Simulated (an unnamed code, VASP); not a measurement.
Pd: VASP beside the unnamed code

Contents of INCAR:

```
PREC = Accurate
ENCUT = 500
EDIFF = 1E-6
ISMEAR = -1
SIGMA = 0.05
LREAL = False
LASPH = True
NELM = 200
ALGO = Normal
ISIF = 2
LWAVE = False
LCHARG = False
ISPIN = 2
MAGMOM = 0.5 0.5 0.5
LORBIT = 11
LMAXMIX = 4
GGA = RP
NBANDS = 26
GGA_COMPAT = False
```

Contents of KPOINTS:

```
Automatic mesh
0
Gamma
  9 9 13
```

Contents of POSCAR:

```
Pd
1.0
    4.7257367164      0.0000000000      0.0000000000
   -2.3628683583      4.0926080480      0.0000000000
    0.0000000000      0.0000000000      2.8028783945
Pd
3
Direct
    1.0000000000      1.0000000000      0.0000000000
    0.3333333333      0.6666666667      0.5000000000
    0.6666666667      0.3333333333      0.5000000000
```

Input for the unnamed code:

```yaml
crystal:
  lattice:
    - [4.7257367164, 0.0, 0.0]
    - [-2.3628683583, 4.092608048, 0.0]
    - [0.0, 0.0, 2.8028783945]
  atoms:
    - { symbol: Pd, position: [1.0, 1.0, 0.0], spin: 0.5 }
    - { symbol: Pd, position: [0.3333333333, 0.6666666667, 0.5], spin: 0.5 }
    - { symbol: Pd, position: [0.6666666667, 0.3333333333, 0.5], spin: 0.5 }
hamiltonian:
  xc: rpbe
  pseudopotentials:
    kind: paw
    paw:
      Pd: "pseudopotentials/Pd.paw"
basis:
  ecutwfc: 420
  fft_grid_basis: typed
kpoints:
  mp_grid: { grid: [9, 9, 13], shift: [0, 0, 0] }
magnetization:
  spin_polarized: true
scf:
  occupations: { method: fermi_dirac, width: 0.05 }
  lower_state_search: "off"
output:
  stress: true
```

Alike in both runs: task single point; functional RPBE; k mesh 9 × 9 × 13; occupations fermi-dirac, width 0.05 eV; collinear spin.

|  | VASP | unnamed code |
| --- | --- | --- |
| version | VASP 6.6.1 | unnamed code |
| potentials or method | VASP PAW PBE potentials, release 64 (Pd) | plane waves (420 eV) with PAW, scalar-relativistic |
| plane-wave cutoff (eV) | 500 | 420 |
| valence electrons in the cell | 30 | 54 |

|  | VASP | unnamed code | unnamed code less VASP |
| --- | --- | --- | --- |
| pressure (GPa) | -11.4 | -11.3 | +0.08 |
| traceless stress, the component that is largest in VASP (GPa) | 0.28 | 0.27 | -0.015 |
| net moment per atom (μB) | 0.23 | 0.23 | 0.000 |
| size of the moment on the site where the two differ most (μB) | 0.22 | 0.23 | +0.003 |

VASP's potentials were made for PBE, not for RPBE. Site moments also hang on the region over which each program counts them. VASP's potentials hold 30 valence electrons a cell and the unnamed code's 54, so a difference there can come from the potentials and not from the codes.
